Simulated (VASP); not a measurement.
# B2W (I4/mmm) in VASP: single point with LDA

Aim: the single point of B2W with LDA.

Program: VASP 6.6.1. These are calculated values, not measurements. Logs are shortened: lines on timing, memory, paths and dates and some standing lists are left out, and cuts for length are marked.

### 1 The cell of the first run

The structure is tetragonal, space group I4/mmm (No. 139). The conventional cell has a = 2.713 Å, b = 2.713 Å, c = 7.437 Å, α = 90.00°, β = 90.00°, γ = 90.00°. Within 3.0 Å of W (site symmetry 4/mmm) lie 10 B at 2.24 to 2.42 Å and 4 W at 2.71 Å. B (site symmetry 4mm) has 8 B at 2.07 to 2.71 Å and 5 W at 2.24 to 2.42 Å within 2.8 Å.

### 2 Single point, LDA

Contents of INCAR:

```
ALGO = Normal
EDIFF = 1E-6
ENCUT = 500
GGA_COMPAT = False
ISIF = 2
ISMEAR = 1
LASPH = True
LCHARG = True
LELF = True
LREAL = False
LVHAR = True
LWAVE = False
NBANDS = 17
NELM = 120
PREC = Accurate
SIGMA = 0.0439
```

Contents of KPOINTS:

```
k-points
0
Gamma
  7 7 7
```

Contents of POSCAR:

```
B2W
1.0
    0.0000000000      2.7132471491     -0.0000002054
    2.7132471491      0.0000000000     -0.0000002054
    1.3566232930      1.3566232930     -3.7184973688
W B
1 2
Direct
    0.0000000000      0.0000000000      0.0000000000
    0.3016740977      0.3016740977      0.3966518047
    0.6983259023      0.6983259023      0.6033481953
```

Potentials or basis: VASP PAW LDA potentials, release 64 (W_sv, B).

Run with:

```sh
$ cat potpaw_LDA.64/W_sv/POTCAR potpaw_LDA.64/B/POTCAR > POTCAR
$ mpirun -np 1 vasp_std > vasp.out
```

OUTCAR:

```text
EDIFF = 1E-6
   ENCUT = 500
   ISIF = 2
   ISMEAR = 1
   LASPH = True
   LREAL = False
   NELM = 120
   PREC = Accurate

 ion  position               nearest neighbor table
   1  0.000  0.000  0.000-   3 2.24   2 2.24   3 2.42   2 2.42   3 2.42   2 2.42   2 2.42   3 2.42
                             2 2.42   3 2.42
   2  0.302  0.302  0.397-   3 2.07   3 2.07   3 2.07   3 2.07   1 2.24   1 2.42   1 2.42   1 2.42
                             1 2.42
   3  0.698  0.698  0.603-   2 2.07   2 2.07   2 2.07   2 2.07   1 2.24   1 2.42   1 2.42   1 2.42
                             1 2.42

  LATTYP: Found a body centered tetragonal cell.
 ALAT       =     2.7132471491
 C/A-ratio  =     2.7409940629

  Lattice vectors:

 A1 = (  -1.3566232930,   1.3566238561,   3.7184971634)
 A2 = (   1.3566238561,  -1.3566232930,   3.7184971634)
 A3 = (   1.3566232930,   1.3566232930,  -3.7184973688)

Analysis of symmetry for initial positions (statically):
=====================================================================
 Subroutine PRICEL returns:
 Original cell was already a primitive cell.

 Routine SETGRP: Setting up the symmetry group for a
 body centered tetragonal supercell.

 Subroutine GETGRP returns: Found 16 space group operations
 (whereof 16 operations were pure point group operations)
 out of a pool of 16 trial point group operations.

The static configuration has the point symmetry D_4h.

Analysis of symmetry for dynamics (positions and initial velocities):
=====================================================================
 Subroutine PRICEL returns:
 Original cell was already a primitive cell.

 Routine SETGRP: Setting up the symmetry group for a
 body centered tetragonal supercell.

 Subroutine GETGRP returns: Found 16 space group operations
 (whereof 16 operations were pure point group operations)
 out of a pool of 16 trial point group operations.

The dynamic configuration has the point symmetry D_4h.

 Subroutine INISYM returns: Found 16 space group operations
 (whereof 16 operations are pure point group operations),
 and found     1 'primitive' translations

----------------------------------------------------------------------------------------

                                     Primitive cell

  volume of cell :      27.3745

  direct lattice vectors                    reciprocal lattice vectors
     0.000000000  2.713247149 -0.000000205     0.000000010  0.368562085  0.134462896
     2.713247149  0.000000000 -0.000000205     0.368562085  0.000000010  0.134462896
     1.356623293  1.356623293 -3.718497369    -0.000000020 -0.000000020 -0.268925847

  length of vectors
     2.713247149  2.713247149  4.184265312     0.392324204  0.392324204  0.268925847

  position of ions in fractional coordinates (direct lattice)
     0.000000000  0.000000000  0.000000000
     0.301674098  0.301674098  0.396651805
     0.698325902  0.698325902  0.603348195

  ion indices of the primitive-cell ions
   primitive index   ion index
                 1           1
                 2           2
                 3           3

----------------------------------------------------------------------------------------

 KPOINTS: k-points

Automatic generation of k-mesh.
 Grid dimensions read from file:
 generate k-points for:    7    7    7

 Generating k-lattice:

  Cartesian coordinates                     Fractional coordinates (reciprocal lattice)
     0.000000001  0.052651726  0.019208985     0.142857143 -0.000000000  0.000000000
     0.052651726  0.000000001  0.019208985    -0.000000000  0.142857143  0.000000000
    -0.000000003 -0.000000003 -0.038417978    -0.000000000 -0.000000000  0.142857143

  Length of vectors
     0.056046315  0.056046315  0.038417978

  Shift w.r.t. Gamma in fractional coordinates (k-lattice)
     0.000000000  0.000000000  0.000000000

 Subroutine IBZKPT returns following result:
 ===========================================

 Found     40 irreducible k-points:

 Following reciprocal coordinates:
            Coordinates               Weight
  0.000000  0.000000  0.000000      1.000000
  0.142857 -0.000000 -0.000000      8.000000
  0.285714 -0.000000 -0.000000      8.000000
  0.428571 -0.000000  0.000000      8.000000
  0.142857  0.142857  0.000000      8.000000
  0.285714  0.142857  0.000000     16.000000
[... 16 lines left out ...]
  0.285714  0.285714  0.142857      8.000000
  0.428571  0.285714  0.142857     16.000000
 [... further k-points ...]
   k-points           NKPTS =     40   k-points in BZ     NKDIM =     40   number of bands    NBANDS=     17
   number of dos      NEDOS =    301   number of ions     NIONS =      3
   total plane-waves  NPLWV =  12800
   dimension x,y,z NGX =    20 NGY =   20 NGZ =   32
   dimension x,y,z NGXF=    40 NGYF=   40 NGZF=   64
   ions per type =               1   2
   NGX,Y,Z   is equivalent  to a cutoff of  12.25, 12.25, 12.71 a.u.
   NGXF,Y,Z  is equivalent  to a cutoff of  24.51, 24.51, 25.43 a.u.
 SYSTEM =  unknown system
   PREC   = accura    normal or accurate (medium, high low for compatibility)
   ISTART =      0    job   : 0-new  1-cont  2-samecut
   ICHARG =      2    charge: 1-file 2-atom 10-const
   ISPIN  =      1    spin polarized calculation?
   LNONCOLLINEAR =      F non collinear calculations
   LSORBIT =      F    spin-orbit coupling
   LASPH  =      T    aspherical Exc in radial PAW
   ENCUT  =  500.0 eV  36.75 Ry    6.06 a.u.   4.95  4.95  7.63*2*pi/ulx,y,z
   NELM   =    120;   NELMIN=  2; NELMDL= -5     # of ELM steps
   EDIFF  = 0.1E-05   stopping-criterion for ELM
   LREAL  =      F    real-space projection
   EDIFFG = 0.1E-04   stopping-criterion for IOM
   NSW    =      0    number of steps for IOM
   IBRION =     -1    ionic relax: 0-MD 1-quasi-New 2-CG
   NFREE  =      0    steps in history (QN), initial steepest desc. (CG)
   ISIF   =      2    stress and relaxation
   ISYM   =      2    0-nonsym 1-usesym 2-fastsym
   POTIM  = 0.5000    time-step for ionic-motion
   TEBEG  =    0.0;   TEEND  =   0.0 temperature during run
   PSTRESS=    0.0 pullay stress
   NELECT =      20.0000    total number of electrons
   NUPDOWN=      -1.0000    fix difference up-down
   EMIN   =  10.00;   EMAX   =-10.00  energy-range for DOS
   EFERMI =   0.00;   METHOD = LEGACY
   ISMEAR =     1;   SIGMA  =   0.04  broadening in eV -4-tet -1-fermi 0-gaus
   EFERMI_NEDOS =   21; number of points for ismear=-14 and -15
   IALGO  =     38    algorithm
   IMIX   =      4    mixing-type and parameters
     AMIX     =   0.40;   BMIX     =  1.00
     AMIX_MAG =   1.60;   BMIX_MAG =  1.00
  volume/ion in A,a.u.               =       9.12        61.58
  Fermi-wavevector in a.u.,A,eV,Ry     =   1.474471  2.786345 29.579929  2.174063
  Thomas-Fermi vector in A             =   2.589238
   LORBIT       =      0    0 simple, 1 ext, 2 COOP (PROOUT), +10 PAW based schemes
   GGA     = CA    functional components
   LHFCALC =     F    Hartree Fock is set to
   AEXX    =    0.0000 exact exchange contribution
   IVDW    =     0    specifies the selected vdW correction
   LEPSILON=     F    determine dielectric tensor
   LRPA    =     F    only Hartree local field effects (RPA)
 non-spin polarized calculation
 Methfessel and Paxton  Order N= 1 SIGMA  =   0.04
  energy-cutoff  :      500.00
  volume of cell :       27.37
 maximum number of plane-waves:       705
   NGX =  9   NGY =  9   NGZ = 15

 number of electron      20.0000000 magnetization

 Free energy of the ion-electron system (eV)
  ---------------------------------------------------
  ext. energy  EPLUGINS =         0.00000000
  ---------------------------------------------------
  free energy    TOTEN  =       -27.55483919 eV

  energy without entropy =      -27.55459632  energy(sigma->0) =      -27.55475823

 E-fermi :  10.2785     XC(G=0): -13.5255

 val. band max:       10.2708125242   @ k =  -0.1429   0.4286   0.1429
 cond. band min:      10.3719370146   @ k =   0.4286   0.1429   0.0000
 fundamental gap:      0.1011244904
 Fermi energy:        10.2784645714

 k-point     1 :       0.0000    0.0000    0.0000
  band No.  band energies     occupation
      1     -62.8726      2.00000
      2     -27.5007      2.00000
      3     -26.9703      2.00000
      4     -26.9703      2.00000
      5      -3.4785      2.00000
      6       3.7681      2.00000
[... 9 lines left out ...]
     16      18.7898      0.00000
     17      18.7898      0.00000

 k-point     2 :       0.1429   -0.0000   -0.0000
  band No.  band energies     occupation
      1     -62.8592      2.00000
      2     -27.4798      2.00000
      3     -27.1782      2.00000
      4     -26.9524      2.00000
      5      -2.9989      2.00000
      6       4.1237      2.00000
[... 9 lines left out ...]
     16      19.2484      0.00000
     17      19.9543      0.00000

 k-point     3 :       0.2857   -0.0000   -0.0000
  band No.  band energies     occupation
      1     -62.8287      2.00000
      2     -27.6255      2.00000
      3     -27.4321      2.00000
      4     -26.9118      2.00000
      5      -1.7088      2.00000
      6       3.9601      2.00000
[... 9 lines left out ...]
     16      19.6673      0.00000
     17      20.4031      0.00000

 k-point     4 :       0.4286   -0.0000    0.0000
  band No.  band energies     occupation
      1     -62.8043      2.00000
      2     -27.9660      2.00000
      3     -27.3936      2.00000
      4     -26.8790      2.00000
      5      -0.0562      2.00000
      6       2.5520      2.00000
[... 9 lines left out ...]
     16      18.5409      0.00000
     17      20.9944      0.00000
[... 343 lines left out ...]
      1     -62.8590      2.00000
      2     -27.4936      2.00000
      3     -27.1792      2.00000
      4     -26.9535      2.00000
      5      -2.4939      2.00000
      6       3.2206      2.00000
[... 9 lines left out ...]
     16      20.3697      0.00000
     17      20.8912      0.00000

 k-point    23 :       0.2857    0.2857    0.1429
  band No.  band energies     occupation
      1     -62.7856      2.00000
      2     -27.5623      2.00000
      3     -27.5278      2.00000
      4     -27.3571      2.00000
      5      -0.3390      2.00000
      6       4.5415      2.00000
[... 9 lines left out ...]
     16      19.6423      0.00000
     17      19.7880      0.00000

 k-point    24 :       0.4286    0.2857    0.1429
  band No.  band energies     occupation
      1     -62.7615      2.00000
      2     -27.8757      2.00000
      3     -27.4999      2.00000
      4     -27.3179      2.00000
      5       1.1931      2.00000
      6       2.9698      2.00000
[... 9 lines left out ...]
     16      20.3516      0.00000
     17      21.2674      0.00000

 [... further k-points ...]

------------------------ aborting loop because EDIFF is reached ----------------------------------------

  FORCE on cell =-STRESS in cart. coord.  units (eV):
  Direction    XX          YY          ZZ          XY          YZ          ZX
  --------------------------------------------------------------------------------------
  -------------------------------------------------------------------------------------
  Total        0.2513650      0.2513650      0.2957563      0.0000000      0.0000000      0.0000000
  in kB       14.7119133     14.7119133     17.3100560      0.0000000      0.0000002      0.0000002
  external PRESSURE =      15.5779609 kB  Pullay stress =       0.0000000 kB

 VOLUME and BASIS-vectors are now :
 -----------------------------------------------------------------------------
  energy-cutoff  :      500.00
  volume of cell :       27.37
      direct lattice vectors                 reciprocal lattice vectors
     0.000000000  2.713247149 -0.000000205     0.000000010  0.368562085  0.134462896
     2.713247149  0.000000000 -0.000000205     0.368562085  0.000000010  0.134462896
     1.356623293  1.356623293 -3.718497369    -0.000000020 -0.000000020 -0.268925847

 POSITION                                       TOTAL-FORCE (eV/Angst)
 -----------------------------------------------------------------------------------
      0.00000      0.00000      0.00000         0.000000     -0.000000      0.000000
      1.35662      1.35662     -1.47495        -0.000000     -0.000000     -0.014663
      2.71325      2.71325     -2.24355         0.000000      0.000000      0.014663
 -----------------------------------------------------------------------------------
    total drift:                                0.000000     -0.000000      0.000000

  FREE ENERGIE OF THE ION-ELECTRON SYSTEM (eV)
  ---------------------------------------------------
  free  energy   TOTEN  =       -27.5548391905 eV

  energy  without entropy=      -27.5545963167  energy(sigma->0) =      -27.55475823
```

Wall time 14 s (1 thread of Intel Xeon 8481C, shared host); peak memory 0.14 GiB.

What came out:

| Quantity | Value |
| --- | --- |
| Free energy | -27.5548 eV |
| Pressure | 1.6 GPa |
| Largest force | 0.015 eV/Å |
| Band gap on the k mesh | zero (bands 10 and 11 overlap by 0.94 eV) |

Forces in eV/Å, atoms in the order of the input:
```
W    0.000  0.000  0.000
B    0.000  0.000 -0.015
B    0.000  0.000  0.015
```

Levels at points of the mesh, in eV from the Fermi level:
| k point | band 8 | band 9 | band 10 | band 11 | band 12 | band 13 |
| --- | --- | --- | --- | --- | --- | --- |
| (0.00, 0.00, 0.00) | -3.09 | -1.91 | -1.91 | 4.11 | 7.11 | 7.11 |

Caveat: spin-orbit coupling is left out, which moves the levels of the heavy elements.

The gap in the log of VASP goes by the Fermi energy; the results here count the filled bands.